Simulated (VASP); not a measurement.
# LiSb3 (Pm-3m) in VASP: a series of runs

LiSb3 is run at these levels: PBE; tasks: single point.

All numbers are computed with VASP 6.6.1; they aren't measurements. Logs are shortened: lines on timing, memory, paths and dates and some standing lists are left out, and cuts for length are marked.

## (1) The cell of the first run

It takes space group Pm-3m (No. 221, cubic). The conventional cell has a = 4.681 Å, b = 4.681 Å, c = 4.681 Å, α = 90.00°, β = 90.00°, γ = 90.00°. Within 4.4 Å of Li (site symmetry m-3m) lie 12 Sb at 3.31 Å. Sb (site symmetry 4/mmm) has 4 Li at 3.31 Å and 8 Sb at 3.31 Å within 4.4 Å.

## (2) Single point, PBE

The input, INCAR:

```
SYSTEM = LiSb3
PREC = Accurate
ENCUT = 750
EDIFF = 1E-6
ISMEAR = -1
SIGMA = 0.1
LREAL = .False.
LASPH = .True.
NELM = 120
ALGO = Normal
ISIF = 2
LWAVE = .False.
LCHARG = .False.
GGA = PE
NBANDS = 17
GGA_COMPAT = .False.
```

The input, KPOINTS:

```
regular mesh
0
Gamma
  4 4 4
  0 0 0
```

The input, POSCAR:

```
LiSb3
1.0
    4.6810210000      0.0000000000      0.0000000000
    0.0000000000      4.6810210000      0.0000000000
    0.0000000000      0.0000000000      4.6810210000
Li Sb
1 3
Direct
    0.0000000000      0.0000000000      0.0000000000
    0.5000000000      0.0000000000      0.5000000000
    0.0000000000      0.5000000000      0.5000000000
    0.5000000000      0.5000000000      0.0000000000
```

Potentials or basis: VASP PAW PBE potentials, release 64 (Li_sv, Sb).

On the command line:

```console
$ cat potpaw_PBE.64/Li_sv/POTCAR potpaw_PBE.64/Sb/POTCAR > POTCAR
$ mpirun -np 1 vasp_std > vasp.out
```

OUTCAR:

```text
SYSTEM = LiSb3
   PREC = Accurate
   ENCUT = 750
   EDIFF = 1E-6
   ISMEAR = -1
   LREAL = .False.
   LASPH = .True.
   NELM = 120
   ISIF = 2
   GGA = PE

 ion  position               nearest neighbor table
   1  0.000  0.000  0.000-
   2  0.500  0.000  0.500-   3 3.31   4 3.31   4 3.31   3 3.31   4 3.31   4 3.31   3 3.31   3 3.31

   3  0.000  0.500  0.500-   2 3.31   4 3.31   4 3.31   2 3.31   2 3.31   4 3.31   4 3.31   2 3.31

   4  0.500  0.500  0.000-   2 3.31   3 3.31   2 3.31   3 3.31   2 3.31   2 3.31   3 3.31   3 3.31

  LATTYP: Found a simple cubic cell.
 ALAT       =     4.6810210000

  Lattice vectors:

 A1 = (   4.6810210000,   0.0000000000,   0.0000000000)
 A2 = (   0.0000000000,   4.6810210000,   0.0000000000)
 A3 = (   0.0000000000,   0.0000000000,   4.6810210000)

Analysis of symmetry for initial positions (statically):
=====================================================================
 Subroutine PRICEL returns:
 Original cell was already a primitive cell.

 Routine SETGRP: Setting up the symmetry group for a
 simple cubic supercell.

 Subroutine GETGRP returns: Found 48 space group operations
 (whereof 48 operations were pure point group operations)
 out of a pool of 48 trial point group operations.

The static configuration has the point symmetry O_h .

Analysis of symmetry for dynamics (positions and initial velocities):
=====================================================================
 Subroutine PRICEL returns:
 Original cell was already a primitive cell.

 Routine SETGRP: Setting up the symmetry group for a
 simple cubic supercell.

 Subroutine GETGRP returns: Found 48 space group operations
 (whereof 48 operations were pure point group operations)
 out of a pool of 48 trial point group operations.

The dynamic configuration has the point symmetry O_h .

 Subroutine INISYM returns: Found 48 space group operations
 (whereof 48 operations are pure point group operations),
 and found     1 'primitive' translations

----------------------------------------------------------------------------------------

                                     Primitive cell

  volume of cell :     102.5703

  direct lattice vectors                    reciprocal lattice vectors
     4.681021000  0.000000000  0.000000000     0.213628608  0.000000000  0.000000000
     0.000000000  4.681021000  0.000000000     0.000000000  0.213628608  0.000000000
     0.000000000  0.000000000  4.681021000     0.000000000  0.000000000  0.213628608

  length of vectors
     4.681021000  4.681021000  4.681021000     0.213628608  0.213628608  0.213628608

  position of ions in fractional coordinates (direct lattice)
     0.000000000  0.000000000  0.000000000
     0.500000000  0.000000000  0.500000000
     0.000000000  0.500000000  0.500000000
     0.500000000  0.500000000  0.000000000

  ion indices of the primitive-cell ions
   primitive index   ion index
                 1           1
                 2           2
                 3           3
                 4           4

----------------------------------------------------------------------------------------

 KPOINTS: regular mesh

Automatic generation of k-mesh.
 Grid dimensions read from file:
 generate k-points for:    4    4    4

 Generating k-lattice:

  Cartesian coordinates                     Fractional coordinates (reciprocal lattice)
     0.053407152  0.000000000  0.000000000     0.250000000  0.000000000  0.000000000
     0.000000000  0.053407152  0.000000000     0.000000000  0.250000000  0.000000000
     0.000000000  0.000000000  0.053407152     0.000000000  0.000000000  0.250000000

  Length of vectors
     0.053407152  0.053407152  0.053407152

  Shift w.r.t. Gamma in fractional coordinates (k-lattice)
     0.000000000  0.000000000  0.000000000

 Subroutine IBZKPT returns following result:
 ===========================================

 Found     10 irreducible k-points:

 Following reciprocal coordinates:
            Coordinates               Weight
  0.000000  0.000000  0.000000      1.000000
  0.250000  0.000000  0.000000      6.000000
  0.500000  0.000000  0.000000      3.000000
  0.250000  0.250000  0.000000     12.000000
  0.500000  0.250000  0.000000     12.000000
  0.500000  0.500000  0.000000      3.000000
  0.250000  0.250000  0.250000      8.000000
  0.500000  0.250000  0.250000     12.000000
  0.500000  0.500000  0.250000      6.000000
  0.500000  0.500000  0.500000      1.000000
   k-points           NKPTS =     10   k-points in BZ     NKDIM =     10   number of bands    NBANDS=     17
   number of dos      NEDOS =    301   number of ions     NIONS =      4
   total plane-waves  NPLWV =  74088
   dimension x,y,z NGX =    42 NGY =   42 NGZ =   42
   dimension x,y,z NGXF=    84 NGYF=   84 NGZF=   84
   ions per type =               1   3
   NGX,Y,Z   is equivalent  to a cutoff of  14.92, 14.92, 14.92 a.u.
   NGXF,Y,Z  is equivalent  to a cutoff of  29.83, 29.83, 29.83 a.u.
 SYSTEM =  LiSb3
   PREC   = accura    normal or accurate (medium, high low for compatibility)
   ISTART =      0    job   : 0-new  1-cont  2-samecut
   ICHARG =      2    charge: 1-file 2-atom 10-const
   ISPIN  =      1    spin polarized calculation?
   LNONCOLLINEAR =      F non collinear calculations
   LSORBIT =      F    spin-orbit coupling
   LASPH  =      T    aspherical Exc in radial PAW
   ENCUT  =  750.0 eV  55.12 Ry    7.42 a.u.  10.45 10.45 10.45*2*pi/ulx,y,z
   NELM   =    120;   NELMIN=  2; NELMDL= -5     # of ELM steps
   EDIFF  = 0.1E-05   stopping-criterion for ELM
   LREAL  =      F    real-space projection
   EDIFFG = 0.1E-04   stopping-criterion for IOM
   NSW    =      0    number of steps for IOM
   IBRION =     -1    ionic relax: 0-MD 1-quasi-New 2-CG
   NFREE  =      0    steps in history (QN), initial steepest desc. (CG)
   ISIF   =      2    stress and relaxation
   ISYM   =      2    0-nonsym 1-usesym 2-fastsym
   POTIM  = 0.5000    time-step for ionic-motion
   TEBEG  =    0.0;   TEEND  =   0.0 temperature during run
   PSTRESS=    0.0 pullay stress
   NELECT =      18.0000    total number of electrons
   NUPDOWN=      -1.0000    fix difference up-down
   EMIN   =  10.00;   EMAX   =-10.00  energy-range for DOS
   EFERMI =   0.00;   METHOD = LEGACY
   ISMEAR =    -1;   SIGMA  =   0.10  broadening in eV -4-tet -1-fermi 0-gaus
   EFERMI_NEDOS =   21; number of points for ismear=-14 and -15
   IALGO  =     38    algorithm
   IMIX   =      4    mixing-type and parameters
     AMIX     =   0.40;   BMIX     =  1.00
     AMIX_MAG =   1.60;   BMIX_MAG =  1.00
  volume/ion in A,a.u.               =      25.64       173.04
  Fermi-wavevector in a.u.,A,eV,Ry     =   0.916555  1.732037 11.429882  0.840073
  Thomas-Fermi vector in A             =   2.041423
   LORBIT       =      0    0 simple, 1 ext, 2 COOP (PROOUT), +10 PAW based schemes
   GGA     = PE    functional components
   LHFCALC =     F    Hartree Fock is set to
   AEXX    =    0.0000 exact exchange contribution
   IVDW    =     0    specifies the selected vdW correction
   LEPSILON=     F    determine dielectric tensor
   LRPA    =     F    only Hartree local field effects (RPA)
 non-spin polarized calculation
  energy-cutoff  :      750.00
  volume of cell :      102.57
 maximum number of plane-waves:      4828
 NGX is ok and might be reduce to    42

 number of electron      17.9999994 magnetization

 Free energy of the ion-electron system (eV)
  ---------------------------------------------------
  ext. energy  EPLUGINS =         0.00000000
  ---------------------------------------------------
  free energy    TOTEN  =       -14.46952569 eV

  energy without entropy =      -14.36711928  energy(sigma->0) =      -14.41832248

 E-fermi :   6.7704     XC(G=0):  -9.4947

 val. band max:        6.7037306387   @ k =   0.2500   0.0000   0.0000
 cond. band min:       6.8836229296   @ k =   0.5000   0.2500   0.2500
 fundamental gap:      0.1798922909
 Fermi energy:         6.7704395166

 k-point     1 :       0.0000    0.0000    0.0000
  band No.  band energies     occupation
      1     -40.5791      2.00000
      2      -5.3663      2.00000
      3      -0.3853      2.00000
      4      -0.3853      2.00000
      5       2.7041      2.00000
      6       2.7041      2.00000
[... 9 lines left out ...]
     16      12.1808      0.00000
     17      12.3559      0.00000

 k-point     2 :       0.2500    0.0000    0.0000
  band No.  band energies     occupation
      1     -40.5791      2.00000
      2      -5.0035      2.00000
      3      -1.7494      2.00000
      4      -0.2710      2.00000
      5       3.1097      2.00000
      6       3.1097      2.00000
[... 9 lines left out ...]
     16      12.6826      0.00000
     17      13.5715      0.00000

 k-point     3 :       0.5000    0.0000    0.0000
  band No.  band energies     occupation
      1     -40.5791      2.00000
      2      -4.3216      2.00000
      3      -3.0559      2.00000
      4      -0.1452      2.00000
      5       3.8445      2.00000
      6       3.8445      2.00000
[... 9 lines left out ...]
     16      12.5895      0.00000
     17      12.5895      0.00000

 k-point     4 :       0.2500    0.2500    0.0000
  band No.  band energies     occupation
      1     -40.5791      2.00000
      2      -4.6376      2.00000
      3      -1.8492      2.00000
      4      -1.1165      2.00000
      5       3.0581      2.00000
      6       3.5242      2.00000
[... 9 lines left out ...]
     16      12.2390      0.00000
     17      13.3725      0.00000
[... 63 lines left out ...]
      1     -40.5791      2.00000
      2      -3.5505      2.00000
      3      -2.6658      2.00000
      4      -1.4246      2.00000
      5       2.2035      2.00000
      6       3.1231      2.00000
[... 9 lines left out ...]
     16      13.1375      0.00000
     17      13.5246      0.00000

 k-point     9 :       0.5000    0.5000    0.2500
  band No.  band energies     occupation
      1     -40.5791      2.00000
      2      -2.6087      2.00000
      3      -2.4254      2.00000
      4      -2.4254      2.00000
      5       2.0864      2.00000
      6       2.1259      2.00000
[... 9 lines left out ...]
     16      13.9244      0.00000
     17      13.9244      0.00000

 k-point    10 :       0.5000    0.5000    0.5000
  band No.  band energies     occupation
      1     -40.5791      2.00000
      2      -2.1676      2.00000
      3      -2.1676      2.00000
      4      -2.1676      2.00000
      5       0.8012      2.00000
      6       2.2552      2.00000
[... 9 lines left out ...]
     16      14.9520      0.00000
     17      14.9520      0.00000

------------------------ aborting loop because EDIFF is reached ----------------------------------------

  FORCE on cell =-STRESS in cart. coord.  units (eV):
  Direction    XX          YY          ZZ          XY          YZ          ZX
  --------------------------------------------------------------------------------------
  -------------------------------------------------------------------------------------
  Total        0.0605498      0.0605498      0.0605498     -0.0000000     -0.0000000      0.0000000
  in kB        0.9458051      0.9458051      0.9458051     -0.0000000     -0.0000000      0.0000000
  external PRESSURE =       0.9458051 kB  Pullay stress =       0.0000000 kB

 VOLUME and BASIS-vectors are now :
 -----------------------------------------------------------------------------
  energy-cutoff  :      750.00
  volume of cell :      102.57
      direct lattice vectors                 reciprocal lattice vectors
     4.681021000  0.000000000  0.000000000     0.213628608  0.000000000  0.000000000
     0.000000000  4.681021000  0.000000000     0.000000000  0.213628608  0.000000000
     0.000000000  0.000000000  4.681021000     0.000000000  0.000000000  0.213628608

 POSITION                                       TOTAL-FORCE (eV/Angst)
 -----------------------------------------------------------------------------------
      0.00000      0.00000      0.00000         0.000000      0.000000      0.000000
      2.34051      0.00000      2.34051         0.000000      0.000000      0.000000
      0.00000      2.34051      2.34051         0.000000      0.000000      0.000000
      2.34051      2.34051      0.00000         0.000000      0.000000      0.000000
 -----------------------------------------------------------------------------------
    total drift:                               -0.000000     -0.000000      0.000000

  FREE ENERGIE OF THE ION-ELECTRON SYSTEM (eV)
  ---------------------------------------------------
  free  energy   TOTEN  =       -14.4695256870 eV

  energy  without entropy=      -14.3671192823  energy(sigma->0) =      -14.41832248
```

It took 30 s on 1 thread of Intel Xeon 8481C, shared host; peak memory 0.26 GiB.

Results:

```
Free energy            : -14.4695 eV
Pressure               : 0.1 GPa
Band gap on the k mesh : zero (bands 9 and 10 overlap by 2.27 eV)
```

Caveat: spin-orbit coupling is left out, which moves the levels of the heavy elements.

## (3) Single point, PBE

The input, INCAR:

```
PREC     = Accurate       # precision mode
ENCUT    = 750            # plane-wave cutoff, eV
EDIFF    = 1E-6           # SCF threshold, eV
ISMEAR   = -1             # smearing method
SIGMA    = 0.1            # smearing width, eV
LREAL    = F              # projectors in reciprocal space
LASPH    = T              # aspherical terms in the spheres
NELM     = 120            # most SCF steps
ALGO     = Normal         # electronic algorithm
ISIF     = 2              # what is computed and relaxed
LWAVE    = F              # write WAVECAR
LCHARG   = F              # write CHGCAR
GGA      = PE             # functional
NBANDS   = 17             # bands
GGA_COMPAT= F
```

The input, KPOINTS:

```
regular mesh
0
Gamma
  2 2 2
```

POSCAR is that of step 2.

Potentials or basis: VASP PAW PBE potentials, release 64 (Li_sv, Sb).

On the command line:

```console
$ cat potpaw_PBE.64/Li_sv/POTCAR potpaw_PBE.64/Sb/POTCAR > POTCAR
$ mpirun -np 1 vasp_std > vasp.out
```

OUTCAR:

```text
PREC = Accurate
   ENCUT = 750
   EDIFF = 1E-6
   ISMEAR = -1
   LREAL = F
   LASPH = T
   NELM = 120
   ISIF = 2
   GGA = PE

 ion  position               nearest neighbor table
   1  0.000  0.000  0.000-
   2  0.500  0.000  0.500-   3 3.31   4 3.31   4 3.31   3 3.31   4 3.31   4 3.31   3 3.31   3 3.31

   3  0.000  0.500  0.500-   2 3.31   4 3.31   4 3.31   2 3.31   2 3.31   4 3.31   4 3.31   2 3.31

   4  0.500  0.500  0.000-   2 3.31   3 3.31   2 3.31   3 3.31   2 3.31   2 3.31   3 3.31   3 3.31

  LATTYP: Found a simple cubic cell.
 ALAT       =     4.6810210000

  Lattice vectors:

 A1 = (   4.6810210000,   0.0000000000,   0.0000000000)
 A2 = (   0.0000000000,   4.6810210000,   0.0000000000)
 A3 = (   0.0000000000,   0.0000000000,   4.6810210000)

Analysis of symmetry for initial positions (statically):
=====================================================================
 Subroutine PRICEL returns:
 Original cell was already a primitive cell.

 Routine SETGRP: Setting up the symmetry group for a
 simple cubic supercell.

 Subroutine GETGRP returns: Found 48 space group operations
[... 149 lines left out ...]

 val. band max:        5.8906242667   @ k =   0.5000   0.0000   0.0000
 cond. band min:       5.9888721089   @ k =   0.5000   0.5000   0.0000
 fundamental gap:      0.0982478423
 Fermi energy:         5.9696166305

 k-point     1 :       0.0000    0.0000    0.0000
  band No.  band energies     occupation
      1     -40.5158      2.00000
      2      -5.3479      2.00000
      3      -0.3767      2.00000
      4      -0.3767      2.00000
      5       2.7209      2.00000
      6       2.7209      2.00000
[... 57 lines left out ...]
      4      -2.1529      2.00000
      5       0.8760      2.00000
      6       2.2412      2.00000
[... 9 lines left out ...]
     16      14.9473      0.00000
     17      14.9473      0.00000

------------------------ aborting loop because EDIFF is reached ----------------------------------------

  FORCE on cell =-STRESS in cart. coord.  units (eV):
  Direction    XX          YY          ZZ          XY          YZ          ZX
  --------------------------------------------------------------------------------------
  -------------------------------------------------------------------------------------
  Total        0.8828747      0.8828747      0.8828747     -0.0000000     -0.0000000      0.0000000
  in kB       13.7907497     13.7907497     13.7907497     -0.0000000     -0.0000000      0.0000000
  external PRESSURE =      13.7907497 kB  Pullay stress =       0.0000000 kB

 VOLUME and BASIS-vectors are now :
 -----------------------------------------------------------------------------
  energy-cutoff  :      750.00
  volume of cell :      102.57
      direct lattice vectors                 reciprocal lattice vectors
     4.681021000  0.000000000  0.000000000     0.213628608  0.000000000  0.000000000
     0.000000000  4.681021000  0.000000000     0.000000000  0.213628608  0.000000000
     0.000000000  0.000000000  4.681021000     0.000000000  0.000000000  0.213628608

 POSITION                                       TOTAL-FORCE (eV/Angst)
 -----------------------------------------------------------------------------------
      0.00000      0.00000      0.00000         0.000000      0.000000      0.000000
      2.34051      0.00000      2.34051         0.000000      0.000000      0.000000
      0.00000      2.34051      2.34051         0.000000      0.000000      0.000000
      2.34051      2.34051      0.00000         0.000000      0.000000      0.000000
 -----------------------------------------------------------------------------------
    total drift:                               -0.000000     -0.000000      0.000000

  FREE ENERGIE OF THE ION-ELECTRON SYSTEM (eV)
  ---------------------------------------------------
  free  energy   TOTEN  =       -13.3953768075 eV

  energy  without entropy=      -13.1179896938  energy(sigma->0) =      -13.25668325
```

OSZICAR:

```text
N       E                     dE             d eps       ncg     rms          rms(c)
DAV:   1     0.803744604221E+02    0.80374E+02   -0.70550E+03   136   0.116E+03
DAV:   2    -0.833227058596E+01   -0.88707E+02   -0.84426E+02   181   0.182E+02
DAV:   3    -0.130601670195E+02   -0.47279E+01   -0.46347E+01   164   0.399E+01
DAV:   4    -0.134086469235E+02   -0.34848E+00   -0.34742E+00   231   0.848E+00
DAV:   5    -0.134121467927E+02   -0.34999E-02   -0.34989E-02   190   0.923E-01    0.313E+00
DAV:   6    -0.133993190024E+02    0.12828E-01   -0.99483E-03   205   0.537E-01    0.183E+00
DAV:   7    -0.133954799687E+02    0.38390E-02   -0.14126E-02   154   0.649E-01    0.103E-01
DAV:   8    -0.133953573766E+02    0.12259E-03   -0.17637E-03   220   0.237E-01    0.403E-02
DAV:   9    -0.133953810889E+02   -0.23712E-04   -0.10313E-04   196   0.618E-02    0.224E-02
DAV:  10    -0.133953777618E+02    0.33272E-05   -0.43015E-06   188   0.119E-02    0.266E-03
DAV:  11    -0.133953768075E+02    0.95430E-06   -0.22670E-07   150   0.271E-03
   1 F= -.13395377E+02 E0= -.13256683E+02  d E =-.277387E+00
```

stdout:

```text
POSCAR found type information on POSCAR LiSb
 POSCAR found :  2 types and       4 ions
 scaLAPACK will be used
 LDA part: xc-table for (Slater+PW92), standard interpolation
 POSCAR, INCAR and KPOINTS ok, starting setup
 FFT: planning ... GRIDC
 FFT: planning ... GRID_SOFT
 FFT: planning ... GRID
 WAVECAR not read
 entering main loop
```

Run time: 16 s. Hardware: 1 thread of Intel Xeon 8481C, shared host; peak memory 0.25 GiB.

What came out:

```
Free energy            : -13.3954 eV
Pressure               : 1.4 GPa
Band gap on the k mesh : zero (bands 9 and 10 overlap by 1.83 eV)
```

Caveat: the k points lie up to 0.67 Å⁻¹ apart, too coarse for converged energies and pressures of a metal; spin-orbit coupling is left out, which moves the levels of the heavy elements.

The gap in the log of VASP goes by the Fermi energy; the results here count the filled bands.